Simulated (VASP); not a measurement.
# Te2Mo in VASP: notebook, part 2 of 2

VASP 6.6.1.

### 3 Single point, PBE (strain -3.0%)

Contents of INCAR:

```
SYSTEM = Te2Mo
ALGO = Normal
DIPOL = 0.5 0.5 0.285
EDIFF = 1E-6
ENCUT = 520
GGA = PE
IDIPOL = 3
ISIF = 2
ISMEAR = -1
LASPH = .TRUE.
LCHARG = .FALSE.
LDIPOL = .TRUE.
LREAL = .FALSE.
LWAVE = .FALSE.
NBANDS = 20
NELM = 80
PREC = Accurate
SIGMA = 0.02
```

Contents of KPOINTS:

```
k-points
0
G
  12 12 1
  0 0 0
```

Contents of POSCAR:

```
Te2Mo
1.0
    3.4545206481      0.0000000000      0.0000000000
   -1.7272603240      2.9917026392      0.0000000000
    0.0000000000      0.0000000000     31.5341825584
Mo Te
1 2
Direct
    0.3333333333      0.6666666667      0.2854045759
    0.6666666667      0.3333333333      0.3434055436
    0.6666666667      0.3333333333      0.2274036083
```

Potentials or basis: VASP PAW PBE potentials, release 64 (Mo_sv, Te).

Run with:

```console
> cat potpaw_PBE.64/Mo_sv/POTCAR potpaw_PBE.64/Te/POTCAR > POTCAR
> mpirun -np 1 vasp_std > vasp.out
```

OUTCAR:

```text
SYSTEM = Te2Mo
   EDIFF = 1E-6
   ENCUT = 520
   GGA = PE
   ISIF = 2
   ISMEAR = -1
   LASPH = .TRUE.
   LREAL = .FALSE.
   NELM = 80
   PREC = Accurate

 ion  position               nearest neighbor table
   1  0.333  0.667  0.285-   3 2.71   3 2.71   3 2.71   2 2.71   2 2.71   2 2.71
   2  0.667  0.333  0.343-   1 2.71   1 2.71   1 2.71   3 3.66
   3  0.667  0.333  0.227-   1 2.71   1 2.71   1 2.71   2 3.66

  LATTYP: Found a hexagonal cell.
 ALAT       =     3.4545206481
 C/A-ratio  =     9.1283815529

  Lattice vectors:

 A1 = (   3.4545206481,   0.0000000000,   0.0000000000)
 A2 = (  -1.7272603240,   2.9917026392,   0.0000000000)
 A3 = (   0.0000000000,   0.0000000000,  31.5341825584)

Analysis of symmetry for initial positions (statically):
=====================================================================
 Subroutine PRICEL returns:
 Original cell was already a primitive cell.

 Routine SETGRP: Setting up the symmetry group for a
 hexagonal supercell.

 Subroutine GETGRP returns: Found 12 space group operations
 (whereof  6 operations were pure point group operations)
 out of a pool of 24 trial point group operations.

The static configuration has the point symmetry C_3v.
 The point group associated with its full space group is D_3h.

Analysis of symmetry for dynamics (positions and initial velocities):
=====================================================================
 Subroutine PRICEL returns:
 Original cell was already a primitive cell.

 Routine SETGRP: Setting up the symmetry group for a
 hexagonal supercell.

 Subroutine GETGRP returns: Found 12 space group operations
 (whereof  6 operations were pure point group operations)
 out of a pool of 24 trial point group operations.

The dynamic configuration has the point symmetry C_3v.
 The point group associated with its full space group is D_3h.

 Subroutine INISYM returns: Found 12 space group operations
 (whereof  6 operations are pure point group operations),
 and found     1 'primitive' translations

----------------------------------------------------------------------------------------

                                     Primitive cell

  volume of cell :     325.9026

  direct lattice vectors                    reciprocal lattice vectors
     3.454520648  0.000000000  0.000000000     0.289475763  0.167128910  0.000000000
    -1.727260324  2.991702639  0.000000000     0.000000000  0.334257819  0.000000000
     0.000000000  0.000000000 31.534182558     0.000000000  0.000000000  0.031711620

  length of vectors
     3.454520648  3.454520648 31.534182558     0.334257819  0.334257819  0.031711620

  position of ions in fractional coordinates (direct lattice)
     0.333333333  0.666666667  0.285404576
     0.666666667  0.333333333  0.343405544
     0.666666667  0.333333333  0.227403608

  ion indices of the primitive-cell ions
   primitive index   ion index
                 1           1
                 2           2
                 3           3

----------------------------------------------------------------------------------------

 KPOINTS: k-points

Automatic generation of k-mesh.
[... 24 lines left out ...]
  0.083333  0.000000  0.000000      6.000000
  0.166667 -0.000000  0.000000      6.000000
  0.250000  0.000000  0.000000      6.000000
  0.333333  0.000000  0.000000      6.000000
  0.416667  0.000000  0.000000      6.000000
[... 11 lines left out ...]
  0.333333  0.250000  0.000000     12.000000
  0.333333  0.333333  0.000000      2.000000
   k-points           NKPTS =     19   k-points in BZ     NKDIM =     19   number of bands    NBANDS=     20
   number of dos      NEDOS =    301   number of ions     NIONS =      3
   total plane-waves  NPLWV = 188160
   dimension x,y,z NGX =    28 NGY =   28 NGZ =  240
   dimension x,y,z NGXF=    56 NGYF=   56 NGZF=  480
   ions per type =               1   2
   NGX,Y,Z   is equivalent  to a cutoff of  13.47, 13.47, 12.65 a.u.
   NGXF,Y,Z  is equivalent  to a cutoff of  26.95, 26.95, 25.31 a.u.
 SYSTEM =  Te2Mo
   PREC   = accura    normal or accurate (medium, high low for compatibility)
   ISTART =      0    job   : 0-new  1-cont  2-samecut
   ICHARG =      2    charge: 1-file 2-atom 10-const
   ISPIN  =      1    spin polarized calculation?
   LNONCOLLINEAR =      F non collinear calculations
   LSORBIT =      F    spin-orbit coupling
   LASPH  =      T    aspherical Exc in radial PAW
   ENCUT  =  520.0 eV  38.22 Ry    6.18 a.u.   6.42  6.42 58.63*2*pi/ulx,y,z
   NELM   =     80;   NELMIN=  2; NELMDL= -5     # of ELM steps
   EDIFF  = 0.1E-05   stopping-criterion for ELM
   LREAL  =      F    real-space projection
   EDIFFG = 0.1E-04   stopping-criterion for IOM
   NSW    =      0    number of steps for IOM
   IBRION =     -1    ionic relax: 0-MD 1-quasi-New 2-CG
   NFREE  =      0    steps in history (QN), initial steepest desc. (CG)
   ISIF   =      2    stress and relaxation
   ISYM   =      2    0-nonsym 1-usesym 2-fastsym
   POTIM  = 0.5000    time-step for ionic-motion
   TEBEG  =    0.0;   TEEND  =   0.0 temperature during run
   PSTRESS=    0.0 pullay stress
   NELECT =      26.0000    total number of electrons
   NUPDOWN=      -1.0000    fix difference up-down
   EMIN   =  10.00;   EMAX   =-10.00  energy-range for DOS
   EFERMI =   0.00;   METHOD = LEGACY
   ISMEAR =    -1;   SIGMA  =   0.02  broadening in eV -4-tet -1-fermi 0-gaus
   EFERMI_NEDOS =   21; number of points for ismear=-14 and -15
   IALGO  =     38    algorithm
   IMIX   =      4    mixing-type and parameters
     AMIX     =   0.40;   BMIX     =  1.00
     AMIX_MAG =   1.60;   BMIX_MAG =  1.00
  volume/ion in A,a.u.               =     108.63       733.10
  Fermi-wavevector in a.u.,A,eV,Ry     =   0.704753  1.331789  6.757690  0.496676
  Thomas-Fermi vector in A             =   1.790079
   LORBIT       =      0    0 simple, 1 ext, 2 COOP (PROOUT), +10 PAW based schemes
   GGA     = PE    functional components
   LHFCALC =     F    Hartree Fock is set to
   AEXX    =    0.0000 exact exchange contribution
   IVDW    =     0    specifies the selected vdW correction
   LEPSILON=     F    determine dielectric tensor
   LRPA    =     F    only Hartree local field effects (RPA)
 non-spin polarized calculation
  energy-cutoff  :      520.00
  volume of cell :      325.90
 maximum number of plane-waves:      8845
 NGX is ok and might be reduce to    28
   NGX = 13   NGY = 13   NGZ =117

 dipolmoment           0.000000      0.000000     -0.000008 electrons x Angstroem

 number of electron      25.9999999 magnetization

 dipolmoment           0.000000      0.000000      0.000007 electrons x Angstroem

 Free energy of the ion-electron system (eV)
  ---------------------------------------------------
  ext. energy  EPLUGINS =         0.00000000
  ---------------------------------------------------
  free energy    TOTEN  =       -17.96167563 eV

  energy without entropy =      -17.96167563  energy(sigma->0) =      -17.96167563

 E-fermi :  -1.3557     XC(G=0):  -2.7563

 val. band max:       -1.8492647436   @ k =   0.3333   0.3333   0.0000
 cond. band min:      -0.6107324214   @ k =   0.2500   0.1667   0.0000
 fundamental gap:      1.2385323221
 Fermi energy:        -1.3556536646

 k-point     1 :       0.0000    0.0000    0.0000
  band No.  band energies     occupation
      1     -62.4660      2.00000
      2     -36.6731      2.00000
      3     -36.4866      2.00000
      4     -36.4866      2.00000
      5     -14.7212      2.00000
      6     -13.8060      2.00000
[... 426 lines left out ...]
     19       3.3734      0.00000
     20       5.4250      0.00000

------------------------ aborting loop because EDIFF is reached ----------------------------------------

 vacuum level on the upper side and lower side of the slab       (xc-potential included)        -0.006        -0.006

  FORCE on cell =-STRESS in cart. coord.  units (eV):
  Direction    XX          YY          ZZ          XY          YZ          ZX
  --------------------------------------------------------------------------------------
  -------------------------------------------------------------------------------------
  Total        2.4200949      2.4200949      0.9252259      0.0000000      0.0000000      0.0000000
  in kB       11.8974853     11.8974853      4.5485246      0.0000000      0.0000000      0.0000000
  external PRESSURE =       9.4478318 kB  Pullay stress =       0.0000000 kB

 VOLUME and BASIS-vectors are now :
 -----------------------------------------------------------------------------
  energy-cutoff  :      520.00
  volume of cell :      325.90
      direct lattice vectors                 reciprocal lattice vectors
     3.454520648  0.000000000  0.000000000     0.289475763  0.167128910  0.000000000
    -1.727260324  2.991702639  0.000000000     0.000000000  0.334257819  0.000000000
     0.000000000  0.000000000 31.534182558     0.000000000  0.000000000  0.031711620

 POSITION                                       TOTAL-FORCE (eV/Angst)
 -----------------------------------------------------------------------------------
     -0.00000      1.99447      9.00000        -0.000000      0.000000      0.000000
      1.72726      0.99723     10.82901         0.000000     -0.000000      0.255536
      1.72726      0.99723      7.17099         0.000000     -0.000000     -0.255536
 -----------------------------------------------------------------------------------
    total drift:                                0.000000     -0.000000      0.000104

  FREE ENERGIE OF THE ION-ELECTRON SYSTEM (eV)
  ---------------------------------------------------
  free  energy   TOTEN  =       -17.9616756338 eV

  energy  without entropy=      -17.9616756338  energy(sigma->0) =      -17.96167563

 vacuum level on the upper side and lower side of the slab         2.938         2.938
```

OSZICAR:

```text
N       E                     dE             d eps       ncg     rms          rms(c)
DAV:   1     0.128643303566E+03    0.12864E+03   -0.12104E+04  1064   0.946E+02
DAV:   2    -0.790511973110E+01   -0.13655E+03   -0.13281E+03  1080   0.184E+02
DAV:   3    -0.183730144017E+02   -0.10468E+02   -0.10368E+02  1060   0.446E+01
[... 14 lines left out ...]
DAV:  18    -0.179616493197E+02   -0.30353E-04   -0.56886E-07   824   0.313E-03    0.158E-03
DAV:  19    -0.179616681966E+02   -0.18877E-04   -0.38526E-07   732   0.185E-03    0.130E-03
DAV:  20    -0.179616721854E+02   -0.39888E-05   -0.89518E-08   632   0.153E-03    0.656E-04
DAV:  21    -0.179616749603E+02   -0.27750E-05   -0.50938E-08   620   0.609E-04    0.430E-04
DAV:  22    -0.179616756338E+02   -0.67350E-06   -0.49796E-09   568   0.332E-04
   1 F= -.17961676E+02 E0= -.17961676E+02  d E =-.282867E-12
```

It took 99 s on 1 thread of Intel Xeon 6975P-C (Granite Rapids), shared host; peak memory 0.52 GiB.

Results:

- Free energy: -17.9617 eV
- Largest force: 0.256 eV/Å
- Band gap on the k mesh: 1.24 eV, indirect (least direct gap 1.31 eV)

Forces on the atoms (eV/Å):
```
Mo   0.000  0.000  0.000
Te   0.000  0.000  0.256
Te   0.000  0.000 -0.256
```

Caveat: the cell differs from its parent crystal (strain -3.0%); spin-orbit coupling is left out, which moves the levels of the heavy elements.

### 4 Single point, PBE (strain -2.5%)

Contents of INCAR:

```
PREC = Accurate ; ENCUT = 520
EDIFF = 1E-6 ; ISMEAR = -1
SIGMA = 0.02 ; LREAL = False
LASPH = True ; NELM = 80
ALGO = Normal ; ISIF = 2
LWAVE = False ; LCHARG = False
LDIPOL = True ; IDIPOL = 3
DIPOL = 0.5 0.5 0.285 ; GGA = PE
NBANDS = 20
```

Contents of KPOINTS:

```
regular mesh
0
Gamma
  12 12 1
```

Contents of POSCAR:

```
Te2Mo
1.0
    3.4723274556      0.0000000000      0.0000000000
   -1.7361637278      3.0071237868      0.0000000000
    0.0000000000      0.0000000000     31.5341825584
Mo Te
1 2
Direct
    0.3333333333      0.6666666667      0.2854045759
    0.6666666667      0.3333333333      0.3431823707
    0.6666666667      0.3333333333      0.2276267811
```

Potentials or basis: VASP PAW PBE potentials, release 64 (Mo_sv, Te).

Run with:

```console
> cat potpaw_PBE.64/Mo_sv/POTCAR potpaw_PBE.64/Te/POTCAR > POTCAR
> mpirun -np 1 vasp_std > vasp.out
```

OUTCAR:

```text
PREC = Accurate
   ENCUT = 520
   EDIFF = 1E-6
   ISMEAR = -1
   LREAL = False
   LASPH = True
   NELM = 80
   ISIF = 2
   GGA = PE

 ion  position               nearest neighbor table
   1  0.333  0.667  0.285-   2 2.71   3 2.71   2 2.71   3 2.71   2 2.71   3 2.71
   2  0.667  0.333  0.343-   1 2.71   1 2.71   1 2.71   3 3.64
   3  0.667  0.333  0.228-   1 2.71   1 2.71   1 2.71   2 3.64

  LATTYP: Found a hexagonal cell.
 ALAT       =     3.4723274556
 C/A-ratio  =     9.0815693398

  Lattice vectors:

 A1 = (   3.4723274556,   0.0000000000,   0.0000000000)
 A2 = (  -1.7361637278,   3.0071237868,   0.0000000000)
[... 629 lines left out ...]
  -------------------------------------------------------------------------------------
  Total        2.0258869      2.0258869      0.9180139      0.0000000      0.0000000     -0.0000000
  in kB        9.8576232      9.8576232      4.4669006      0.0000000      0.0000000     -0.0000000
  external PRESSURE =       8.0607157 kB  Pullay stress =       0.0000000 kB

 VOLUME and BASIS-vectors are now :
 -----------------------------------------------------------------------------
  energy-cutoff  :      520.00
  volume of cell :      329.27
      direct lattice vectors                 reciprocal lattice vectors
     3.472327456  0.000000000  0.000000000     0.287991272  0.166271838  0.000000000
    -1.736163728  3.007123787  0.000000000     0.000000000  0.332543677  0.000000000
     0.000000000  0.000000000 31.534182558     0.000000000  0.000000000  0.031711620

 POSITION                                       TOTAL-FORCE (eV/Angst)
 -----------------------------------------------------------------------------------
     -0.00000      2.00475      9.00000         0.000000     -0.000000     -0.000000
      1.73616      1.00237     10.82198        -0.000000      0.000000      0.254666
      1.73616      1.00237      7.17802        -0.000000      0.000000     -0.254666
 -----------------------------------------------------------------------------------
    total drift:                                0.000000     -0.000000      0.000105

  FREE ENERGIE OF THE ION-ELECTRON SYSTEM (eV)
  ---------------------------------------------------
  free  energy   TOTEN  =       -17.9810391395 eV

  energy  without entropy=      -17.9810391395  energy(sigma->0) =      -17.98103914

 vacuum level on the upper side and lower side of the slab         2.912         2.912
```

OSZICAR:

```text
N       E                     dE             d eps       ncg     rms          rms(c)
DAV:   1     0.130492215809E+03    0.13049E+03   -0.12061E+04  1064   0.944E+02
DAV:   2    -0.739427167939E+01   -0.13789E+03   -0.13487E+03  1072   0.185E+02
DAV:   3    -0.184196946173E+02   -0.11025E+02   -0.10932E+02  1080   0.454E+01
[... 14 lines left out ...]
DAV:  18    -0.179810142594E+02   -0.26400E-04   -0.43970E-07   808   0.280E-03    0.132E-03
DAV:  19    -0.179810322988E+02   -0.18039E-04   -0.37497E-07   744   0.172E-03    0.122E-03
DAV:  20    -0.179810359452E+02   -0.36464E-05   -0.70351E-08   628   0.131E-03    0.497E-04
DAV:  21    -0.179810386157E+02   -0.26705E-05   -0.49119E-08   632   0.567E-04    0.397E-04
DAV:  22    -0.179810391395E+02   -0.52379E-06   -0.32025E-09   564   0.301E-04
   1 F= -.17981039E+02 E0= -.17981039E+02  d E =-.146921E-12
```

Run time: 1.7 min. Hardware: 1 thread of Intel Xeon 6975P-C (Granite Rapids), shared host; peak memory 0.51 GiB.

Results:

```
Free energy            : -17.9810 eV
Largest force          : 0.255 eV/Å
Band gap on the k mesh : 1.26 eV, indirect (the least direct gap lies 2.9 meV higher)
```

Forces on the atoms (eV/Å):
```
Mo   0.000  0.000  0.000
Te   0.000  0.000  0.255
Te   0.000  0.000 -0.255
```

Caveat: the cell differs from its parent crystal (strain -2.5%); spin-orbit coupling is left out, which moves the levels of the heavy elements.

### 5 The runs side by side

| cell | gap on the mesh (eV) | largest force (eV/Å) |
| --- | --- | --- |
| a = 3.419, b = 3.419, c = 31.534 Å, angles 90.0, 90.0, 120.0°, 3 atoms | 1.19 | 0.26 |
| a = 3.455, b = 3.455, c = 31.534 Å, angles 90.0, 90.0, 120.0°, 3 atoms | 1.24 | 0.26 |
| a = 3.472, b = 3.472, c = 31.534 Å, angles 90.0, 90.0, 120.0°, 3 atoms | 1.26 | 0.25 |

Alike in all rows: task single point; level PBE; potentials or basis VASP PAW PBE potentials, release 64 (Mo_sv, Te); no spin polarisation; k mesh 12 × 12 × 1; cutoff (eV) 520; smearing fermi-dirac 0.02 eV.

Caveats: spin-orbit coupling is left out, which moves the levels of the heavy elements.

Total energies depend on the potentials used, so only differences within one code and one set of settings carry meaning.
